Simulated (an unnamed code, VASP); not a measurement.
# LiTaO3: VASP beside the unnamed code

The input INCAR:

```
SYSTEM = LiTaO3
ALGO = Normal
EDIFF = 1E-6
ENCUT = 750
GGA = PE
GGA_COMPAT = .FALSE.
ISIF = 2
ISMEAR = 0
LASPH = .TRUE.
LCHARG = .FALSE.
LREAL = .FALSE.
LWAVE = .FALSE.
NBANDS = 43
NELM = 120
PREC = Accurate
SIGMA = 0.01
```

Contents of KPOINTS:

```
k-points
0
G
  6 6 6
  0 0 0
```

The input POSCAR:

```
LiTaO3
1.0
    2.5333135943      1.4626096359      4.5164479029
   -2.5333135943      1.4626096359      4.5164479029
    0.0000000000     -2.9252182887      4.5164479029
Li Ta O
2 2 6
Direct
    0.2808000000      0.2808000000      0.2808000000
    0.7808000000      0.7808000000      0.7808000000
    0.0009000000      0.0009000000      0.0009000000
    0.5009000000      0.5009000000      0.5009000000
    0.1192700000      0.3637000000      0.7264300000
    0.7264300000      0.1192700000      0.3637000000
    0.3637000000      0.7264300000      0.1192700000
    0.2264300000      0.8637000000      0.6192700000
    0.8637000000      0.6192700000      0.2264300000
    0.6192700000      0.2264300000      0.8637000000
```

Input for the unnamed code:

```yaml
crystal:
  lattice:
    - [2.533313594310746, 1.4626096358752605, 4.516447902867859]
    - [-2.533313594310746, 1.4626096358752605, 4.516447902867859]
    - [0.0, -2.9252182887029483, 4.516447902867859]
  atoms:
    - { symbol: Li, position: [0.2808, 0.2808, 0.2808] }
    - { symbol: Li, position: [0.7808, 0.7808, 0.7808] }
    - { symbol: Ta, position: [0.0009, 0.0009, 0.0009] }
    - { symbol: Ta, position: [0.5009, 0.5009, 0.5009] }
    - { symbol: O, position: [0.11927, 0.3637, 0.72643] }
    - { symbol: O, position: [0.72643, 0.11927, 0.3637] }
    - { symbol: O, position: [0.3637, 0.72643, 0.11927] }
    - { symbol: O, position: [0.22643, 0.8637, 0.61927] }
    - { symbol: O, position: [0.8637, 0.61927, 0.22643] }
    - { symbol: O, position: [0.61927, 0.22643, 0.8637] }
basis:
  ecutwfc: 500.0
kpoints:
  mp_grid:
    grid: [6, 6, 6]
hamiltonian:
  xc: pbe
  pseudopotentials:
    kind: paw
scf:
  occupations:
    method: fixed
output:
  stress: true
```

Alike in both runs: task single point; functional PBE; k mesh 6 × 6 × 6; no spin polarisation.

|  | VASP | unnamed code |
| --- | --- | --- |
| version | VASP 6.6.1 | unnamed code |
| potentials or method | VASP PAW PBE potentials, release 64 (Li_sv, Ta_pv, O), cutoff 750 eV | plane waves, PAW |
| occupations | gaussian, width 0.01 eV | fixed |
| valence electrons in the cell | 64 | 68 |

The unnamed code gave:

- pressure (GPa): 19.0
- traceless stress, the component that is largest in VASP (GPa): -0.69

Task: What did VASP give for the same quantities?

Result: Pressure (GPa): 19.7; traceless stress, the component that is largest in VASP (GPa): -0.79.

VASP's potentials hold 64 valence electrons a cell and the unnamed code's 68, so a difference there can come from the potentials and not from the codes.

Neither program's run includes spin-orbit coupling.
